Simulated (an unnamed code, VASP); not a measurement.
**As in VASP and in the unnamed code**

```
CELL_PARAMETERS angstrom
1.90555 1.10017 3.56030
-1.90555 1.10017 3.56030
0.00000 -2.20034 3.56030
ATOMIC_POSITIONS crystal
As 0.22600 0.22600 0.22600
As 0.77400 0.77400 0.77400
```

Alike in both runs: task single point; functional PBE0; k mesh 4 × 4 × 4; occupations fermi-dirac, width 0.05 eV; no spin polarisation.

|  | VASP | unnamed code |
| --- | --- | --- |
| version | VASP 6.6.1 | unnamed code |
| potentials or method | VASP PAW PBE potentials, release 64 (As_d) | unnamed-code PAW |
| plane-wave cutoff (eV) | 400 | 420 |
| valence electrons in the cell | 30 | 30 |

VASP gave:

- gap on the k mesh at the Fermi level (eV): 1.13
- least direct gap on the mesh (eV): 1.17
- rms of the force components (eV/Å): 0.247

Q: Estimate the unnamed code's values.

A: gap on the k mesh at the Fermi level (eV): 1.02; least direct gap on the mesh (eV): 1.10; rms of the force components (eV/Å): 0.262.

Atom by atom the forces differ by 0.016 eV/Å (rms over components).

The k mesh is coarse, so the values compare programs but aren't converged.

Run times:

- unnamed code: 10 s of wall time on 2 threads of an Arm Neoverse V1, started by `dft run input.yaml --threads 2 --pin off --max-ram 5632MiB --backend cpu --events-out ev --progress --plain --runs-dir out`.

Each time is that of a single run on a host shared with other jobs, which can slow it. A time includes anything else that the run computed. The unnamed code was a development build.
